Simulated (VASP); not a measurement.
# WC (P-6m2) in VASP: single point with PBEsol

Aim: the single point of WC with PBEsol.

Program: VASP 6.6.1. These are calculated values, not measurements. Logs are shortened: lines on timing, memory, paths and dates and some standing lists are left out, and cuts for length are marked.

## Step 1: The cell of the first run

It takes space group P-6m2 (No. 187, hexagonal). The conventional cell has a = 2.898 Å, b = 2.898 Å, c = 2.941 Å, α = 90.00°, β = 90.00°, γ = 120.00°. Within 3.0 Å of W (site symmetry -6m2) lie 6 C at 2.23 Å and 8 W at 2.90 to 2.94 Å. Within 3.0 Å of C (site symmetry -6m2) lie 6 W at 2.23 Å and 8 C at 2.90 to 2.94 Å.

## Step 2: Single point, PBEsol (strain +0.000 along x and y, +0.040 along z)

File INCAR:

```
  ALGO = Normal
  EDIFF = 1E-6
  ENCUT = 1300
  GGA = PS
  GGA_COMPAT = F
  ISIF = 2
  ISMEAR = 0
  LASPH = T
  LCHARG = F
  LREAL = F
  LWAVE = F
  NBANDS = 16
  NELM = 120
  PREC = Accurate
  SIGMA = 0.15
```

File KPOINTS:

```
k-points
0
Gamma
  24 24 22
```

File POSCAR:

```
WC
1.0
    2.8984136670      0.0000000000      0.0000000000
   -1.4492068335      2.5100998663      0.0000000000
    0.0000000000      0.0000000000      2.9407163797
W C
1 1
Direct
    0.0000000000      0.0000000000      0.0000000000
    0.6666666667      0.3333333333      0.5000000000
```

Potentials or basis: VASP PAW PBE potentials, release 64 (W_sv, C_h).

The run is started by

```sh
> cat potpaw_PBE.64/W_sv/POTCAR potpaw_PBE.64/C_h/POTCAR > POTCAR
> mpirun -np 1 vasp_std > vasp.out
```

OUTCAR:

```text
EDIFF = 1E-6
   ENCUT = 1300
   GGA = PS
   ISIF = 2
   ISMEAR = 0
   LASPH = T
   LREAL = F
   NELM = 120
   PREC = Accurate

 ion  position               nearest neighbor table
   1  0.000  0.000  0.000-   2 2.23   2 2.23   2 2.23   2 2.23   2 2.23   2 2.23
   2  0.667  0.333  0.500-   1 2.23   1 2.23   1 2.23   1 2.23   1 2.23   1 2.23

  LATTYP: Found a hexagonal cell.
 ALAT       =     2.8984136670
 C/A-ratio  =     1.0145951260

  Lattice vectors:

 A1 = (   2.8984136670,   0.0000000000,   0.0000000000)
 A2 = (  -1.4492068335,   2.5100998663,   0.0000000000)
 A3 = (   0.0000000000,   0.0000000000,   2.9407163797)

Analysis of symmetry for initial positions (statically):
=====================================================================
 Subroutine PRICEL returns:
 Original cell was already a primitive cell.

 Routine SETGRP: Setting up the symmetry group for a
 hexagonal supercell.

 Subroutine GETGRP returns: Found 12 space group operations
 (whereof 12 operations were pure point group operations)
 out of a pool of 24 trial point group operations.

The static configuration has the point symmetry D_3h.

Analysis of symmetry for dynamics (positions and initial velocities):
=====================================================================
 Subroutine PRICEL returns:
 Original cell was already a primitive cell.

 Routine SETGRP: Setting up the symmetry group for a
 hexagonal supercell.

 Subroutine GETGRP returns: Found 12 space group operations
 (whereof 12 operations were pure point group operations)
 out of a pool of 24 trial point group operations.

The dynamic configuration has the point symmetry D_3h.

 Subroutine INISYM returns: Found 12 space group operations
 (whereof 12 operations are pure point group operations),
 and found     1 'primitive' translations

----------------------------------------------------------------------------------------

                                     Primitive cell

  volume of cell :      21.3946

  direct lattice vectors                    reciprocal lattice vectors
     2.898413667  0.000000000  0.000000000     0.345016314  0.199195262  0.000000000
    -1.449206833  2.510099866  0.000000000     0.000000000  0.398390524  0.000000000
     0.000000000  0.000000000  2.940716380     0.000000000  0.000000000  0.340053195

  length of vectors
     2.898413667  2.898413667  2.940716380     0.398390524  0.398390524  0.340053195

  position of ions in fractional coordinates (direct lattice)
     0.000000000  0.000000000  0.000000000
     0.666666667  0.333333333  0.500000000

  ion indices of the primitive-cell ions
   primitive index   ion index
                 1           1
                 2           2

----------------------------------------------------------------------------------------

 KPOINTS: k-points

Automatic generation of k-mesh.
 Grid dimensions read from file:
 generate k-points for:   24   24   22

 Generating k-lattice:

  Cartesian coordinates                     Fractional coordinates (reciprocal lattice)
     0.014375680  0.008299803  0.000000000     0.041666667 -0.000000000  0.000000000
     0.000000000  0.016599605  0.000000000     0.000000000  0.041666667  0.000000000
     0.000000000  0.000000000  0.015456963     0.000000000  0.000000000  0.045454545

  Length of vectors
     0.016599605  0.016599605  0.015456963

  Shift w.r.t. Gamma in fractional coordinates (k-lattice)
     0.000000000  0.000000000  0.000000000

 Subroutine IBZKPT returns following result:
 ===========================================

 Found    732 irreducible k-points:

 Following reciprocal coordinates:
            Coordinates               Weight
  0.000000  0.000000  0.000000      1.000000
  0.041667 -0.000000  0.000000      6.000000
  0.083333 -0.000000  0.000000      6.000000
  0.125000 -0.000000  0.000000      6.000000
  0.166667 -0.000000  0.000000      6.000000
  0.208333 -0.000000  0.000000      6.000000
[... 16 lines left out ...]
  0.416667  0.041667  0.000000     12.000000
  0.458333  0.041667  0.000000     12.000000
 [... further k-points ...]
   k-points           NKPTS =    732   k-points in BZ     NKDIM =    732   number of bands    NBANDS=     16
   number of dos      NEDOS =    301   number of ions     NIONS =      2
   total plane-waves  NPLWV =  46656
   dimension x,y,z NGX =    36 NGY =   36 NGZ =   36
   dimension x,y,z NGXF=    72 NGYF=   72 NGZF=   72
   ions per type =               1   1
   NGX,Y,Z   is equivalent  to a cutoff of  20.65, 20.65, 20.35 a.u.
   NGXF,Y,Z  is equivalent  to a cutoff of  41.30, 41.30, 40.70 a.u.
 SYSTEM =  unknown system
   PREC   = accura    normal or accurate (medium, high low for compatibility)
   ISTART =      0    job   : 0-new  1-cont  2-samecut
   ICHARG =      2    charge: 1-file 2-atom 10-const
   ISPIN  =      1    spin polarized calculation?
   LNONCOLLINEAR =      F non collinear calculations
   LSORBIT =      F    spin-orbit coupling
   LASPH  =      T    aspherical Exc in radial PAW
   ENCUT  = 1300.0 eV  95.55 Ry    9.77 a.u.   8.52  8.52  8.65*2*pi/ulx,y,z
   NELM   =    120;   NELMIN=  2; NELMDL= -5     # of ELM steps
   EDIFF  = 0.1E-05   stopping-criterion for ELM
   LREAL  =      F    real-space projection
   EDIFFG = 0.1E-04   stopping-criterion for IOM
   NSW    =      0    number of steps for IOM
   IBRION =     -1    ionic relax: 0-MD 1-quasi-New 2-CG
   NFREE  =      0    steps in history (QN), initial steepest desc. (CG)
   ISIF   =      2    stress and relaxation
   ISYM   =      2    0-nonsym 1-usesym 2-fastsym
   POTIM  = 0.5000    time-step for ionic-motion
   TEBEG  =    0.0;   TEEND  =   0.0 temperature during run
   PSTRESS=    0.0 pullay stress
   NELECT =      18.0000    total number of electrons
   NUPDOWN=      -1.0000    fix difference up-down
   EMIN   =  10.00;   EMAX   =-10.00  energy-range for DOS
   EFERMI =   0.00;   METHOD = LEGACY
   ISMEAR =     0;   SIGMA  =   0.15  broadening in eV -4-tet -1-fermi 0-gaus
   EFERMI_NEDOS =   21; number of points for ismear=-14 and -15
   IALGO  =     38    algorithm
   IMIX   =      4    mixing-type and parameters
     AMIX     =   0.40;   BMIX     =  1.00
     AMIX_MAG =   1.60;   BMIX_MAG =  1.00
  volume/ion in A,a.u.               =      10.70        72.19
  Fermi-wavevector in a.u.,A,eV,Ry     =   1.545483  2.920539 32.497746  2.388517
  Thomas-Fermi vector in A             =   2.650855
   LORBIT       =      0    0 simple, 1 ext, 2 COOP (PROOUT), +10 PAW based schemes
   GGA     = PS    functional components
   LHFCALC =     F    Hartree Fock is set to
   AEXX    =    0.0000 exact exchange contribution
   IVDW    =     0    specifies the selected vdW correction
   LEPSILON=     F    determine dielectric tensor
   LRPA    =     F    only Hartree local field effects (RPA)
 non-spin polarized calculation
 Gauss-broadening in eV      SIGMA  =   0.15
  energy-cutoff  :     1300.00
  volume of cell :       21.39
 maximum number of plane-waves:      2334
 NGX is ok and might be reduce to    36

 number of electron      18.0000000 magnetization

 Free energy of the ion-electron system (eV)
  ---------------------------------------------------
  ext. energy  EPLUGINS =         0.00000000
  ---------------------------------------------------
  free energy    TOTEN  =       -23.82082033 eV

  energy without entropy =      -23.81780816  energy(sigma->0) =      -23.81931425

 E-fermi :  10.7951     XC(G=0): -13.8067

 val. band max:       10.7856443882   @ k =   0.0417  -0.0000   0.3182
 cond. band min:      10.7970568875   @ k =   0.1250  -0.0000   0.4091
 fundamental gap:      0.0114124993
 Fermi energy:        10.7951320266

 k-point     1 :       0.0000    0.0000    0.0000
  band No.  band energies     occupation
      1     -63.1914      2.00000
      2     -27.2511      2.00000
      3     -27.0299      2.00000
      4     -27.0299      2.00000
      5      -3.3555      2.00000
      6       6.5821      2.00000
[... 8 lines left out ...]
     15      24.6206      0.00000
     16      27.5456      0.00000

 k-point     2 :       0.0417   -0.0000    0.0000
  band No.  band energies     occupation
      1     -63.1904      2.00000
      2     -27.2491      2.00000
      3     -27.0447      2.00000
      4     -27.0333      2.00000
      5      -3.3099      2.00000
      6       6.6122      2.00000
[... 8 lines left out ...]
     15      24.5427      0.00000
     16      27.6429      0.00000

 k-point     3 :       0.0833   -0.0000    0.0000
  band No.  band energies     occupation
      1     -63.1874      2.00000
      2     -27.2434      2.00000
      3     -27.0877      2.00000
      4     -27.0430      2.00000
      5      -3.1749      2.00000
      6       6.6850      2.00000
[... 8 lines left out ...]
     15      24.3744      0.00000
     16      27.9282      0.00000

 k-point     4 :       0.1250   -0.0000    0.0000
  band No.  band energies     occupation
      1     -63.1826      2.00000
      2     -27.2342      2.00000
      3     -27.1556      2.00000
      4     -27.0585      2.00000
      5      -2.9563      2.00000
      6       6.7044      2.00000
[... 8 lines left out ...]
     15      24.2285      0.00000
     16      28.3837      0.00000

 k-point     5 :       0.1667   -0.0000    0.0000
  band No.  band energies     occupation
      1     -63.1765      2.00000
      2     -27.2432      2.00000
      3     -27.2223      2.00000
      4     -27.0786      2.00000
      5      -2.6632      2.00000
      6       6.4772      2.00000
[... 8 lines left out ...]
     15      24.1955      0.00000
     16      28.6933      0.00000

 k-point     6 :       0.2083   -0.0000    0.0000
  band No.  band energies     occupation
      1     -63.1693      2.00000
      2     -27.3438      2.00000
      3     -27.2083      2.00000
      4     -27.1020      2.00000
      5      -2.3080      2.00000
      6       6.0791      2.00000
[... 8 lines left out ...]
     15      24.3483      0.00000
     16      28.3629      0.00000

 k-point     7 :       0.2500   -0.0000    0.0000
  band No.  band energies     occupation
      1     -63.1615      2.00000
      2     -27.4502      2.00000
      3     -27.1933      2.00000
      4     -27.1269      2.00000
      5      -1.9059      2.00000
      6       5.6451      2.00000
[... 8 lines left out ...]
     15      24.7253      0.00000
     16      28.2466      0.00000

 k-point     8 :       0.2917   -0.0000    0.0000
  band No.  band energies     occupation
      1     -63.1538      2.00000
      2     -27.5550      2.00000
      3     -27.1783      2.00000
      4     -27.1517      2.00000
      5      -1.4753      2.00000
      6       5.2243      2.00000
[... 8 lines left out ...]
     15      25.2547      0.00000
     16      28.1513      0.00000

 k-point     9 :       0.3333   -0.0000    0.0000
  band No.  band energies     occupation
      1     -63.1466      2.00000
      2     -27.6513      2.00000
      3     -27.1747      2.00000
      4     -27.1642      2.00000
      5      -1.0391      2.00000
      6       4.8388      2.00000
[... 8 lines left out ...]
     15      25.5570      0.00000
     16      27.4698      0.00000
[... 172 lines left out ...]
 k-point    19 :       0.2500    0.0417    0.0000
  band No.  band energies     occupation
      1     -63.1572      2.00000
      2     -27.5052      2.00000
      3     -27.1848      2.00000
      4     -27.1457      2.00000
      5      -1.6649      2.00000
      6       5.4211      2.00000
[... 8 lines left out ...]
     15      24.9999      0.00000
     16      28.2525      0.00000

 k-point    20 :       0.2917    0.0417    0.0000
  band No.  band energies     occupation
      1     -63.1497      2.00000
      2     -27.6047      2.00000
      3     -27.1706      2.00000
      4     -27.1703      2.00000
      5      -1.2293      2.00000
      6       5.0227      2.00000
[... 8 lines left out ...]
     15      25.5006      0.00000
     16      27.7148      0.00000

 k-point    21 :       0.3333    0.0417    0.0000
  band No.  band energies     occupation
      1     -63.1430      2.00000
      2     -27.6927      2.00000
      3     -27.1929      2.00000
      4     -27.1572      2.00000
      5      -0.8014      2.00000
      6       4.6666      2.00000
[... 8 lines left out ...]
     15      25.4100      0.00000
     16      27.4351      0.00000

 k-point    22 :       0.3750    0.0417    0.0000
  band No.  band energies     occupation
      1     -63.1375      2.00000
      2     -27.7639      2.00000
      3     -27.2110      2.00000
      4     -27.1465      2.00000
      5      -0.4149      2.00000
      6       4.3670      2.00000
[... 8 lines left out ...]
     15      24.6104      0.00000
     16      27.9057      0.00000

 k-point    23 :       0.4167    0.0417    0.0000
  band No.  band energies     occupation
      1     -63.1336      2.00000
      2     -27.8137      2.00000
      3     -27.2238      2.00000
      4     -27.1389      2.00000
      5      -0.1129      2.00000
      6       4.1429      2.00000
[... 8 lines left out ...]
     15      23.8304      0.00000
     16      28.4385      0.00000

 k-point    24 :       0.4583    0.0417    0.0000
  band No.  band energies     occupation
      1     -63.1316      2.00000
      2     -27.8394      2.00000
      3     -27.2304      2.00000
      4     -27.1350      2.00000
      5       0.0561      2.00000
      6       4.0199      2.00000
[... 8 lines left out ...]
     15      23.3819      0.00000
     16      28.7526      0.00000

 [... further k-points ...]

------------------------ aborting loop because EDIFF is reached ----------------------------------------

  FORCE on cell =-STRESS in cart. coord.  units (eV):
  Direction    XX          YY          ZZ          XY          YZ          ZX
  --------------------------------------------------------------------------------------
  -------------------------------------------------------------------------------------
  Total       -0.7172890     -0.7172890     -4.5212020      0.0000000      0.0000000      0.0000000
  in kB      -53.7155745    -53.7155745   -338.5789731      0.0000000      0.0000000      0.0000000
  external PRESSURE =    -148.6700407 kB  Pullay stress =       0.0000000 kB

 VOLUME and BASIS-vectors are now :
 -----------------------------------------------------------------------------
  energy-cutoff  :     1300.00
  volume of cell :       21.39
      direct lattice vectors                 reciprocal lattice vectors
     2.898413667  0.000000000  0.000000000     0.345016314  0.199195262  0.000000000
    -1.449206833  2.510099866  0.000000000     0.000000000  0.398390524  0.000000000
     0.000000000  0.000000000  2.940716380     0.000000000  0.000000000  0.340053195

 POSITION                                       TOTAL-FORCE (eV/Angst)
 -----------------------------------------------------------------------------------
      0.00000      0.00000      0.00000         0.000000     -0.000000      0.000000
      1.44921      0.83670      1.47036        -0.000000      0.000000      0.000000
 -----------------------------------------------------------------------------------
    total drift:                               -0.000000      0.000000      0.000000

  FREE ENERGIE OF THE ION-ELECTRON SYSTEM (eV)
  ---------------------------------------------------
  free  energy   TOTEN  =       -23.8208203332 eV

  energy  without entropy=      -23.8178081570  energy(sigma->0) =      -23.81931425
```

Run time: 5.5 min. Hardware: 1 thread of Intel Xeon 6975P-C (Granite Rapids), shared host; peak memory 1 GiB.

What came out:

* Free energy: -23.8208 eV
* Pressure: -14.9 GPa
* Band gap on the k mesh: zero (bands 9 and 10 overlap by 1.12 eV)

Stress tensor (GPa, compression positive):
```
 -5.37   0.00   0.00
  0.00  -5.37   0.00
  0.00   0.00 -33.86
```

Levels at points of the mesh, in eV from the Fermi level:
```tsv
k point	band 6	band 7	band 8	band 9	band 10	band 11	band 12	band 13
(0.00, 0.00, 0.00)	-4.21	-2.91	-2.91	-0.23	3.05	3.05	5.36	5.36
(0.50, 0.00, 0.00)	-6.80	-3.86	-3.44	-0.15	2.12	4.61	5.11	6.50
(0.00, 0.00, 0.50)	-8.53	-1.54	-1.54	-0.57	-0.57	2.89	4.65	4.65
(0.50, 0.00, 0.50)	-6.27	-4.19	-3.85	0.17	4.50	4.82	6.37	8.89
```

Caveat: the cell differs from its parent crystal (strain +0.000 along x and y, +0.040 along z); the stress differs along the axes, from -34 to -5 GPa; the PAW data sets were made with another functional, which shifts forces and pressure a little; spin-orbit coupling is left out, which moves the levels of the heavy elements.
